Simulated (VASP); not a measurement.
A run of VASP 6.6.1 is set up as follows.

Contents of INCAR:

```
SYSTEM = Mo2Pt
  PREC = Accurate
  ENCUT = 600
  EDIFF = 1E-7
  ISMEAR = 0
  SIGMA = 0.1
  LREAL = .FALSE.
  LASPH = .TRUE.
  NELM = 100
  ALGO = Fast
  ISIF = 3
  LWAVE = .FALSE.
  LCHARG = .FALSE.
  GGA = PE
  IBRION = 2
  NSW = 100
  EDIFFG = -0.01
```

File KPOINTS:

```
Automatic mesh
0
G
  12 12 18
  0 0 0
```

File POSCAR:

```
Mo2Pt
1.0
    4.5038661204      0.0000000000      0.0000000000
   -2.2519330602      3.9004624755      0.0000000000
    0.0000000000      0.0000000000      2.6888953782
Mo Pt
2 1
Direct
    0.3333333333      0.6666666667      0.5000000000
    0.6666666667      0.3333333333      0.5000000000
    0.0000000000      0.0000000000      0.0000000000
```

Potentials or basis: VASP PAW PBE potentials, release 64 (Mo_sv, Pt).

Launch:

```console
$ cat potpaw_PBE.64/Mo_sv/POTCAR potpaw_PBE.64/Pt/POTCAR > POTCAR
$ mpirun -np 1 vasp_std > vasp.out
```

Question: Predict the relaxed cell.

Answer: a = 4.490 Å, b = 4.490 Å, c = 2.709 Å, α = 90.00°, β = 90.00°, γ = 120.00°.

Question: Estimate the relaxed volume.

Answer: 15.76 Å³/atom.

Question: What does it give for the band gap on the k mesh?

Answer: Zero (bands 19 and 20 overlap by 1.53 eV).

Question: Estimate the space group after relaxing (to 0.1 Å).

Answer: P6/mmm (No. 191).

Final structure:
```
Mo Pt
1.0
     4.48954    0.00000    0.00000
    -2.24477    3.88806    0.00000
     0.00000    0.00000    2.70930
Mo Pt
2 1
Direct
  0.33333 0.66667 0.50000
  0.66667 0.33333 0.50000
  0.00000 0.00000 0.00000
```

Caveat: spin-orbit coupling is left out, which moves the levels of the heavy elements.

Cost: the PBE cell relaxation behind this (3 atoms in its input) took 5.7 min (wall time) on one MPI rank of Intel Xeon 6975P-C (Granite Rapids). The host was shared, so the time is rough.
